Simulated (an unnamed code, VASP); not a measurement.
C in VASP and in the unnamed code

INCAR

```
SYSTEM = C
PREC = Accurate ; ENCUT = 520
EDIFF = 1E-6 ; ISMEAR = 0
SIGMA = 0.05 ; LREAL = Auto
LASPH = .True. ; NELM = 60
ALGO = Normal ; ISIF = 2
LWAVE = .False. ; LCHARG = .True.
GGA = PE ; LELF = .True.
LVHAR = .True. ; NBANDS = 43
```

Contents of KPOINTS:

```
regular mesh
0
Gamma
  6 6 6
  0 0 0
```

File POSCAR:

```
C
1.0
    3.5715485858      0.0000000000     -3.5715485858
    0.0000000000      3.5715485858     -3.5715485858
    3.5715485858      3.5715485858      0.0000000000
C
15
Direct
    0.2500000000      0.2500000000      0.2500000000
    0.2500000000      0.7500000000      0.7500000000
    0.2500000000      0.7500000000      0.2500000000
    0.7500000000      0.2500000000      0.7500000000
    0.7500000000      0.2500000000      0.2500000000
    0.7500000000      0.7500000000      0.7500000000
    0.7500000000      0.7500000000      0.2500000000
    0.1250000000      0.1250000000      0.1250000000
    0.1250000000      0.1250000000      0.6250000000
    0.1250000000      0.6250000000      0.1250000000
    0.1093750000      0.6718750000      0.6093750000
    0.6250000000      0.1250000000      0.1250000000
    0.6250000000      0.1250000000      0.6250000000
    0.6250000000      0.6250000000      0.1250000000
    0.6250000000      0.6250000000      0.6250000000
```

Input for the unnamed code:

```yaml
crystal:
  lattice:
    - [3.5715485858, 0.0, -3.5715485858]
    - [0.0, 3.5715485858, -3.5715485858]
    - [3.5715485858, 3.5715485858, 0.0]
  atoms:
    - { symbol: C, position: [0.25, 0.25, 0.25] }
    - { symbol: C, position: [0.25, 0.75, 0.75] }
    - { symbol: C, position: [0.25, 0.75, 0.25] }
    - { symbol: C, position: [0.75, 0.25, 0.75] }
    - { symbol: C, position: [0.75, 0.25, 0.25] }
    - { symbol: C, position: [0.75, 0.75, 0.75] }
    - { symbol: C, position: [0.75, 0.75, 0.25] }
    - { symbol: C, position: [0.125, 0.125, 0.125] }
    - { symbol: C, position: [0.125, 0.125, 0.625] }
    - { symbol: C, position: [0.125, 0.625, 0.125] }
    - { symbol: C, position: [0.109375, 0.671875, 0.609375] }
    - { symbol: C, position: [0.625, 0.125, 0.125] }
    - { symbol: C, position: [0.625, 0.125, 0.625] }
    - { symbol: C, position: [0.625, 0.625, 0.125] }
    - { symbol: C, position: [0.625, 0.625, 0.625] }
basis:
  ecutwfc: 420
kpoints:
  mp_grid: { grid: [6, 6, 6] }
hamiltonian:
  xc: pbe
  pseudopotentials: { kind: paw, paw: { folder: soft_1 } }
scf:
  occupations: { method: gaussian, width: 0.05 }
output:
  forces: true
  stress: true
  eigenvalues: true
  write_density: true
  write_potential: true
  elf: true
  volumetric_format: npy
```

Change from the starting cell: C vacancy; atom 11 moved -0.125 of the way to it and +0.000 Å across, host rigid.

Alike in both runs: task single point; functional PBE; k mesh 6 × 6 × 6; occupations gaussian, width 0.05 eV; no spin polarisation.

```csv
,VASP,unnamed code
version,VASP 6.6.1,unnamed code
potentials or method,"VASP PAW PBE potentials, release 64 (C)","scalar-relativistic, plane waves, PAW"
plane-wave cutoff (eV),520,420
valence electrons in the cell,60,60
```

|  | VASP | unnamed code | unnamed code less VASP |
| --- | --- | --- | --- |
| gap on the k mesh at the Fermi level (eV) | none | none | - |
| pressure (GPa) | -2.7 | -3.6 | -0.94 |
| traceless stress, the component that is largest in VASP (GPa) | -2.60 | -2.62 | -0.017 |
| rms of the force components (eV/Å) | 0.663 | 0.668 | +0.0048 |

Atom by atom the forces differ by 0.009 eV/Å (rms over components). A gap of «none» marks a metal or a gap that the smearing closes.

Run times:

|  | VASP | unnamed code |
| --- | --- | --- |
| wall time | not given | 2.5 s |
| run on | 1 core | 4 threads |
| processor | Intel Xeon 8259CL | Intel Xeon Platinum 8488C (Sapphire Rapids) |
| launch command | `mpirun -np 1 vasp_std > vasp.out` | `dft run input.yaml --threads 4 --pin off --max-ram 8192MiB --backend cpu --events-out ev --progress --plain --runs-dir out` |

Each time is that of a single run on a shared host, so it is rough. A run may also have computed things that aren't shown. The unnamed code was a development build.
